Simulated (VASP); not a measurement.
# AgBr (Fm-3m) in VASP: notebook, part 2 of 2

VASP 6.6.1. The steps go on from the part before.

**4. Elastic constants, PBEsol**

This run uses another cell than the first one, of 20.63 Å³/atom.

Contents of INCAR:

```
SYSTEM = AgBr
  ALGO = Normal
  EDIFF = 1E-8
  ENCUT = 500
  GGA = PS
  GGA_COMPAT = .FALSE.
  IBRION = 6
  ISIF = 3
  ISMEAR = 0
  LASPH = .TRUE.
  LCHARG = .FALSE.
  LREAL = .FALSE.
  LWAVE = .FALSE.
  NELM = 120
  NFREE = 2
  NSW = 1
  POTIM = 0.015
  PREC = Accurate
  SIGMA = 0.01
```

Contents of KPOINTS:

```
k-points
0
G
  8 8 8
  0 0 0
```

Contents of POSCAR:

```
AgBr
1.0
    0.0000000000      2.7427185138      2.7427185138
    2.7427185138      0.0000000000      2.7427185138
    2.7427185138      2.7427185138      0.0000000000
Ag Br
1 1
Direct
    0.0000000000      0.0000000000      0.0000000000
    0.5000000000      0.5000000000      0.5000000000
```

Potentials or basis: VASP PAW PBE potentials, release 64 (Ag, Br).

The run is started by

```bash
> cat potpaw_PBE.64/Ag/POTCAR potpaw_PBE.64/Br/POTCAR > POTCAR
> mpirun -np 1 vasp_std > vasp.out
```

OUTCAR:

```text
SYSTEM = AgBr
   EDIFF = 1E-8
   ENCUT = 500
   GGA = PS
   IBRION = 6
   ISIF = 3
   ISMEAR = 0
   LASPH = .TRUE.
   LREAL = .FALSE.
   NELM = 120
   NFREE = 2
   NSW = 1
   POTIM = 0.015
   PREC = Accurate

 ion  position               nearest neighbor table
   1  0.000  0.000  0.000-   2 2.74   2 2.74   2 2.74   2 2.74   2 2.74   2 2.74
   2  0.500  0.500  0.500-   1 2.74   1 2.74   1 2.74   1 2.74   1 2.74   1 2.74

  LATTYP: Found a face centered cubic cell.
 ALAT       =     5.4854370276

  Lattice vectors:

 A1 = (   0.0000000000,   2.7427185138,   2.7427185138)
 A2 = (   2.7427185138,   0.0000000000,   2.7427185138)
 A3 = (   2.7427185138,   2.7427185138,   0.0000000000)

Analysis of symmetry for initial positions (statically):
=====================================================================
 Subroutine PRICEL returns:
 Original cell was already a primitive cell.

 Routine SETGRP: Setting up the symmetry group for a
 face centered cubic supercell.

 Subroutine GETGRP returns: Found 48 space group operations
 (whereof 48 operations were pure point group operations)
 out of a pool of 48 trial point group operations.

The static configuration has the point symmetry O_h .

Analysis of symmetry for dynamics (positions and initial velocities):
=====================================================================
 Subroutine PRICEL returns:
 Original cell was already a primitive cell.

 Routine SETGRP: Setting up the symmetry group for a
 face centered cubic supercell.

 Subroutine GETGRP returns: Found 48 space group operations
 (whereof 48 operations were pure point group operations)
 out of a pool of 48 trial point group operations.

The dynamic configuration has the point symmetry O_h .

 Subroutine INISYM returns: Found 48 space group operations
 (whereof 48 operations are pure point group operations),
 and found     1 'primitive' translations

----------------------------------------------------------------------------------------

                                     Primitive cell

  volume of cell :      41.2642

  direct lattice vectors                    reciprocal lattice vectors
     0.000000000  2.742718514  2.742718514    -0.182300880  0.182300880  0.182300880
     2.742718514  0.000000000  2.742718514     0.182300880 -0.182300880  0.182300880
     2.742718514  2.742718514  0.000000000     0.182300880  0.182300880 -0.182300880

  length of vectors
     3.878789720  3.878789720  3.878789720     0.315754387  0.315754387  0.315754387

[... 238 lines left out ...]

 number of electron      17.9999999 magnetization

------------------------ aborting loop because EDIFF is reached ----------------------------------------
[... 67 lines left out ...]
--------------------------------------- Ionic step       17  -------------------------------------------

 number of electron      17.9999997 magnetization

 Free energy of the ion-electron system (eV)
  ---------------------------------------------------
  ext. energy  EPLUGINS =         0.00000000
  ---------------------------------------------------
  free energy    TOTEN  =        -5.61169088 eV

  energy without entropy =       -5.61169088  energy(sigma->0) =       -5.61169088

 E-fermi :   5.4205     XC(G=0): -10.7906

 val. band max:        5.3111468499   @ k =   0.5000   0.0000   0.0000
 cond. band min:       5.8335512355   @ k =   0.0000   0.0000   0.0000
 fundamental gap:      0.5224043857
 Fermi energy:         5.4204898158

 k-point     1 :       0.0000    0.0000    0.0000
  band No.  band energies     occupation
      1     -10.7853      2.00000
      2       1.7973      2.00000
      3       1.7973      2.00000
      4       1.7989      2.00000
      5       1.8002      2.00000
      6       1.8047      2.00000
      7       2.8405      2.00000
      8       2.8405      2.00000
      9       2.8432      2.00000
     10       5.8336      0.00000
     11      15.0782      0.00000
     12      15.0793      0.00000
     13      15.0793      0.00000
[... 354 lines left out ...]
  band No.  band energies     occupation
      1     -10.0670      2.00000
      2      -0.7660      2.00000
      3       0.1899      2.00000
      4       0.2679      2.00000
      5       2.1750      2.00000
      6       2.2458      2.00000
      7       2.5924      2.00000
      8       3.7980      2.00000
      9       4.4687      2.00000
     10       9.8512      0.00000
     11      10.1776      0.00000
     12      13.0150      0.00000
     13      13.2958      0.00000

 [... further k-points ...]
[... 5 lines left out ...]
  --------------------------------------------------------------------------------------
  -------------------------------------------------------------------------------------
  Total        1.7942928      1.7888466      1.7888466     -0.0000000      0.0000000      0.0000000
  in kB       69.6674925     69.4560334     69.4560334     -0.0000000      0.0000000      0.0000000
  external PRESSURE =      69.5265197 kB  Pullay stress =       0.0000000 kB
[... 17 lines left out ...]
  FREE ENERGIE OF THE ION-ELECTRON SYSTEM (eV)
  ---------------------------------------------------
  free  energy   TOTEN  =        -5.6116908822 eV

  energy  without entropy=       -5.6116908822  energy(sigma->0) =       -5.61169088

 INTERNAL STRAIN TENSORS FROM STRAINED CELLS
 ============================================

 INTERNAL STRAIN TENSOR FOR ION    1 for displacements in x,y,z  (eV/Angst):
          X           Y           Z          XY          YZ          ZX
  --------------------------------------------------------------------------------
  x     0.00000     0.00000    -0.00000     0.00000     0.00000    -0.00000
  y    -0.00000     0.00000     0.00000     0.00000    -0.00000     0.00000
  z     0.00000     0.00000    -0.00000     0.00000    -0.00000     0.00000

 INTERNAL STRAIN TENSORS FROM DISPLACED ATOMS
 ============================================

 INTERNAL STRAIN TENSOR FOR ION    1 for displacements in x,y,z  (eV/Angst):
          X           Y           Z          XY          YZ          ZX
  --------------------------------------------------------------------------------
  x     0.00000     0.00000     0.00000     0.00000     0.00000     0.00000
  y     0.00000     0.00000     0.00000     0.00000     0.00000     0.00000
  z     0.00000     0.00000     0.00000     0.00000     0.00000     0.00000

 INTERNAL STRAIN TENSOR FOR ION    2 for displacements in x,y,z  (eV/Angst):
          X           Y           Z          XY          YZ          ZX
  --------------------------------------------------------------------------------
  x     0.00000     0.00000     0.00000     0.00000     0.00000     0.00000
  y     0.00000     0.00000     0.00000     0.00000     0.00000     0.00000
  z     0.00000     0.00000     0.00000     0.00000     0.00000     0.00000

 Eigenvectors and eigenvalues of the dynamical matrix
 ----------------------------------------------------

   1 f  =    3.690537 THz    23.188331 2PiTHz  123.103078 cm-1    15.262830 meV
             X         Y         Z           dx          dy          dz
      0.000000  0.000000  0.000000    -0.651870    0.000000    0.000000
      2.742719  2.742719  2.742719     0.758331   -0.000000    0.000000
[... 21 lines left out ...]
   6 f/i=    0.002251 THz     0.014145 2PiTHz    0.075094 cm-1     0.009310 meV
             X         Y         Z           dx          dy          dz
      0.000000  0.000000  0.000000     0.634582   -0.294709    0.292435
      2.742719  2.742719  2.742719     0.545494   -0.253335    0.251380

--------------------------------------------------------------------------------------------------------

 ELASTIC MODULI CONTR FROM IONIC RELAXATION (kBar)
 Direction    XX          YY          ZZ          XY          YZ          ZX
 --------------------------------------------------------------------------------
 XX           0.0000      0.0000      0.0000      0.0000      0.0000      0.0000
 YY           0.0000      0.0000      0.0000      0.0000      0.0000      0.0000
 ZZ           0.0000      0.0000      0.0000      0.0000      0.0000      0.0000
 XY           0.0000      0.0000      0.0000      0.0000      0.0000      0.0000
 YZ           0.0000      0.0000      0.0000      0.0000      0.0000      0.0000
 ZX           0.0000      0.0000      0.0000      0.0000      0.0000      0.0000
 --------------------------------------------------------------------------------

 TOTAL ELASTIC MODULI (kBar)
 Direction    XX          YY          ZZ          XY          YZ          ZX
 --------------------------------------------------------------------------------
 XX        1376.4823    516.9822    516.9822     -0.0000      0.0000     -0.0000
 YY         516.9822   1376.4823    516.9822     -0.0000      0.0000      0.0000
 ZZ         516.9822    516.9822   1376.4823      0.0000     -0.0000      0.0000
 XY          -0.0000     -0.0000      0.0000     32.9464      0.0000      0.0000
 YZ           0.0000      0.0000     -0.0000      0.0000     32.9464      0.0000
 ZX          -0.0000      0.0000      0.0000      0.0000      0.0000     32.9464
 --------------------------------------------------------------------------------
```

OSZICAR:

```text
N       E                     dE             d eps       ncg     rms          rms(c)
DAV:   1     0.101611705253E+03    0.10161E+03   -0.85342E+03   754   0.121E+03
DAV:   2    -0.196048824150E+01   -0.10357E+03   -0.98262E+02   879   0.253E+02
DAV:   3    -0.572451549020E+01   -0.37640E+01   -0.37491E+01   899   0.513E+01
[... 204 lines left out ...]
DAV:   4    -0.561168998484E+01    0.13557E-04   -0.55260E-05  1639   0.538E-02    0.128E-02
DAV:   5    -0.561169086300E+01   -0.87816E-06   -0.88515E-06  1594   0.189E-02    0.393E-03
DAV:   6    -0.561169090929E+01   -0.46294E-07   -0.19799E-07  1784   0.404E-03    0.130E-03
DAV:   7    -0.561169088082E+01    0.28472E-07   -0.84490E-08  1604   0.231E-03    0.759E-04
DAV:   8    -0.561169088221E+01   -0.13965E-08   -0.93097E-09   976   0.701E-04
  17 F= -.56116909E+01 E0= -.56116909E+01  d E =-.898544E-56
```

Wall time 7.9 min (1 thread of Intel Xeon Platinum 8488C (Sapphire Rapids), shared host); peak memory 0.28 GiB.

Results:

```yaml
Elastic_constants_C11_C12_C44: 145, 59, 3 GPa
Voigt_bulk_modulus: 87 GPa
Highest_phonon_frequency_at_Γ_LO-TO_splitting_left_out: 123 cm⁻¹
```

Phonon frequencies in cm⁻¹ (negative: imaginary):
| q point | frequencies |
| --- | --- |
| (0.000, 0.000, 0.000) | 0 0 0 123 123 123 |

Elastic tensor in Voigt notation (GPa, in the Cartesian axes of the cell as first typed):
```
145  59  59   0   0   0
 59 145  59   0   0   0
 59  59 145   0   0   0
  0   0   0   3   0   0
  0   0   0   0   3   0
  0   0   0   0   0   3
```

Clamped-ion elastic tensor (GPa):
```
145  59  59   0   0   0
 59 145  59   0   0   0
 59  59 145   0   0   0
  0   0   0   3   0   0
  0   0   0   0   3   0
  0   0   0   0   0   3
```

Note on the elastic constants: the cell is under a pressure of 6.9 GPa, the mean of the first three numbers on the first "in kB" line of OUTCAR. That line isn't among those quoted here. By the convention of its IBRION = 6 tables, VASP leaves the pressure out of the nine constants of the upper-left block (C11, C12, …, C33). The slopes of stress against strain, which give the moduli and decide stability, include it. So 6.9 GPa was added to those nine, and the others, such as C44, are unchanged. That makes C11 145 GPa in place of 138, and the Voigt bulk modulus 87 GPa in place of 80. The table in the OUTCAR excerpt is as VASP printed it.

Caveat: the cell is under stress, which shifts elastic constants; the PAW data sets were made with another functional, which shifts forces and pressure a little.
